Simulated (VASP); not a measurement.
Eu, 1 atom in the cell. Symmetry: Fm-3m, No. 225, cubic system. Conventional cell: a = 5.520 Å, b = 5.520 Å, c = 5.520 Å, α = 90.00°, β = 90.00°, γ = 90.00°. Eu (site symmetry m-3m) has 12 Eu at 3.90 Å within 5.1 Å.  This cell differs from its parent crystal: volume scaled by 1.02.

| Item | Value |
| --- | --- |
| Program | VASP 6.6.1 |
| Task | single point |
| Functional | PBE |
| Potentials or basis | VASP PAW PBE potentials, release 64 (Eu) |
| Cutoff | 520 eV |
| k mesh | 12 × 12 × 12 |
| Occupations | fermi-dirac, width 0.03 eV |
| Spin | collinear spin, ferromagnetic start |
| Starting moments | [7.0] μB |
| Dipole correction | no |
| Further INCAR settings | ALGO = Normal; EDIFF = 1e-07; NBANDS = 18 |

Potentials or basis: VASP PAW PBE potentials, release 64 (Eu).

Command:

```console
$ cat potpaw_PBE.64/Eu/POTCAR > POTCAR
$ mpirun -np 1 vasp_std > vasp.out
```

Hardware: 1 thread of Intel(R) Xeon(R) Platinum 8259CL CPU @ 2.50GHz (Skylake/Cascade Lake) (shared host).

Q: Estimate the wall time of this run.

A: Run time: 2.8 min on 1 thread of Intel(R) Xeon(R) Platinum 8259CL CPU @ 2.50GHz (Skylake/Cascade Lake) (shared host), peak memory 0.26 GiB. Counts: scf iterations 19, k points 72.
